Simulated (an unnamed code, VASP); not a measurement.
## Si2Mo5: VASP beside the unnamed code

```xyz
7
Lattice="2.4946 -4.1983 0.0002 2.4957 4.1990 0.0002 -0.0001 0.0000 4.9712" Properties=species:S:1:pos:R:3 pbc="T T T"
Si    1.2477    2.0994   -0.0008
Si    1.2470   -2.0991    0.0012
Mo    2.4947   -4.1980    3.6896
Mo    2.4944   -4.1984    1.2821
Mo    2.4949    0.0002    0.0000
Mo    2.4953    1.4473    2.4857
Mo    2.4955   -1.4467    2.4860
```

Change from the starting cell: cell x1, atoms moved at random (sigma 0.05 Å) and cell strained at random (1.5 %), then relaxed without symmetry.

Alike in both runs: functional PBE; k mesh 6 × 6 × 4; occupations gaussian, width 0.2 eV; no spin polarisation.

The unnamed code relaxed the structure, and its values are those at the end. VASP's run is a single point on that final structure, the one shown.

```csv
,VASP,unnamed code
version,VASP 6.6.1,unnamed code
potentials or method,"VASP PAW PBE potentials, release 64 (Si, Mo_sv)","scalar-relativistic, plane waves, PAW"
plane-wave cutoff (eV),520,420
valence electrons in the cell,78,78
```

```csv
,VASP,unnamed code,unnamed code less VASP
gap on the k mesh at the Fermi level (eV),none,none,-
pressure (GPa),0.3,0.0,-0.35
rms of the force components (eV/Å),0.009,0.008,-0.0001
```

A gap of «none» marks a metal or a gap that the smearing closes. The functional is the same, so the differences come from potentials, cutoffs and numerics.

Cost of the runs:

|  | VASP | unnamed code |
| --- | --- | --- |
| wall time | not given | 192 s |
| run on | 1 core | 1 thread |
| processor | AMD EPYC 9R45 (Zen 5) | Arm Neoverse V2 |
| launch command | `mpirun -np 1 vasp_std > vasp.out` | `dft run input.yaml --threads 1 --pin off --max-ram 2560MiB --backend cpu --events-out ev --progress --plain --runs-dir out` |

Each run was timed once on a shared host, so it is rough. The unnamed code's time covers its whole relaxation, of 6 steps. The unnamed code was a development build. These times show the scale of the cost.
